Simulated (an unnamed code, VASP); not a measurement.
**Rb2ClF: VASP beside the unnamed code**

POSCAR

```
Rb2ClF
1.0
    2.1475516760      1.2398895382      7.1333826552
   -2.1475516760      1.2398895382      7.1333826552
    0.0000000000     -2.4797790765      7.1333826552
F Cl Rb
1 1 2
Direct
    1.0000000000      0.0000000000      0.0000000000
    0.5000000000      0.5000000000      0.5000000000
    0.2633912846      0.2633912846      0.2633912846
    0.7366087154      0.7366087154      0.7366087154
```

Contents of INCAR.step1:

```
PREC = Accurate
ENCUT = 520
ISMEAR = 0
SIGMA = 0.01
LREAL = False
LASPH = True
NELM = 60
NBANDS = 24
GGA = PE
ALGO = Normal
EDIFF = 1E-4
LWAVE = True
LCHARG = False
```

File INCAR.step2:

```
PREC = Accurate
ENCUT = 520
EDIFF = 1E-7
ISMEAR = 0
SIGMA = 0.01
LREAL = False
LASPH = True
NELM = 60
ALGO = Normal
ISIF = 2
LWAVE = False
LCHARG = True
METAGGA = R2SCAN
LMIXTAU = True
LELF = True
LVHAR = True
NBANDS = 24
ISTART = 1
```

Contents of KPOINTS:

```
regular mesh
0
Gamma
  8 8 8
```

Input for the unnamed code:

```yaml
crystal:
  lattice:
    - [2.147551676, 1.2398895382, 7.1333826552]
    - [-2.147551676, 1.2398895382, 7.1333826552]
    - [0.0, -2.4797790765, 7.1333826552]
  atoms:
    - { symbol: F, position: [1.0, 0.0, 0.0] }
    - { symbol: Cl, position: [0.5, 0.5, 0.5] }
    - { symbol: Rb, position: [0.2633912846, 0.2633912846, 0.2633912846] }
    - { symbol: Rb, position: [0.7366087154, 0.7366087154, 0.7366087154] }
kpoints:
  mp_grid: { grid: [8, 8, 8] }
  band_path:
    path:
      - [0.0, 0.0, 0.0]
      - [0.5, 0.5, 0.5]
      - [0.81319221, 0.18680779, 0.5]
      - [0.5, -0.18680779, 0.18680779]
      - [0.5, 0.0, 0.0]
      - [0.343403895, -0.343403895, 0.0]
      - [0.656596105, 0.0, 0.343403895]
      - [0.5, 0.0, 0.5]
    npoints: 1
hamiltonian:
  xc: r2scan
scf:
  occupations: { method: fixed }
  n_extra_bands: 5
output:
  forces: true
  stress: true
  eigenvalues: true
```

Alike in both runs: task single point; functional r2SCAN; k mesh 8 × 8 × 8; no spin polarisation.

|  | VASP | unnamed code |
| --- | --- | --- |
| version | VASP 6.6.1 | unnamed code |
| potentials or method | VASP PAW PBE potentials, release 64 (F, Cl, Rb_sv) | plane waves, PAW |
| plane-wave cutoff (eV) | 520 | 500 |
| occupations | gaussian, width 0.01 eV | fixed |
| valence electrons in the cell | 32 | 32 |

```tsv
	VASP	unnamed code	unnamed code less VASP
gap on the k mesh at the Fermi level (eV)	5.49	5.49	-0.002
pressure (GPa)	0.0	0.0	+0.01
```

VASP's potentials were made for PBE, not for r2SCAN.

Run times:

|  | VASP | unnamed code |
| --- | --- | --- |
| wall time | not given | 14 s |
| run on | 1 core | 2 threads |
| processor | Intel Xeon 6975P-C (Granite Rapids) | Arm Neoverse V1 |
| launch command | `mpirun -np 1 vasp_std > vasp.out` | `dft run input.yaml --threads 2 --pin off --max-ram 2764MiB --backend cpu --events-out ev --progress --plain --runs-dir out` |

Each time is that of a single run on a shared host, so it is rough. A time includes anything else that the run computed. The unnamed code was a development build.
